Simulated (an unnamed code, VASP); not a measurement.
**Two plane-wave programs on W16N**

```xyz
17
Lattice="6.3200 0.0000 0.0000 0.0000 6.3200 0.0000 0.0000 0.0000 6.3200" Properties=species:S:1:pos:R:3 pbc="T T T"
W    -0.0034   -0.0406   -0.1432
W     3.1567    0.0000   -0.0145
W    -0.0032    3.1911   -0.0031
W    -0.0034   -0.0410    3.3076
W     1.7296    1.6295    1.5824
W     3.1566    3.2118   -0.0177
W     3.1568    0.0000    3.1795
W     4.5845    1.6295    1.5823
W    -0.0032    3.1908    3.1678
W     1.5819    4.7154    1.5823
W     1.5924    1.5857    4.7426
W     3.1566    3.2120    3.1823
W     4.7314    4.7151    1.5823
W     4.7209    1.5858    4.7426
W     1.5946    4.6958    4.7425
W     4.7190    4.6956    4.7426
N    -0.0030    0.8066    1.5824
```

Alike in both runs: functional PBE; k mesh 3 × 3 × 3; occupations gaussian, width 0.1 eV; no spin polarisation.

The unnamed code relaxed the structure, and its values are those at the end. VASP's run is a single point on that final structure, the one shown.

|  | VASP | unnamed code |
| --- | --- | --- |
| version | VASP 6.6.1 | unnamed code |
| potentials or method | VASP PAW PBE potentials, release 64 (W_sv, N) | scalar-relativistic, plane waves, PAW |
| plane-wave cutoff (eV) | 520 | 420 |
| valence electrons in the cell | 229 | 229 |

```csv
,VASP,unnamed code,unnamed code less VASP
rms of the force components (eV/Å),0.035,0.009,-0.0267
```

Spin-orbit coupling is off throughout.

Run times:

|  | unnamed code | VASP |
| --- | --- | --- |
| wall time | 97 s | not given |
| run on | 4 threads | 2 cores (one MPI rank each) |
| processor | Arm Neoverse V1 | Intel Xeon Platinum 8488C (Sapphire Rapids) |
| launch command | `dft run input.yaml --threads 4 --pin off --max-ram 10240MiB --backend cpu --events-out ev --progress --plain --runs-dir out` | `mpirun -np 2 vasp_std > vasp.out` |

Each time is that of a single run on a shared host, so it is rough. The unnamed code's time covers its whole relaxation, of 6 steps. The unnamed code was a development build. These times show the scale of the cost.
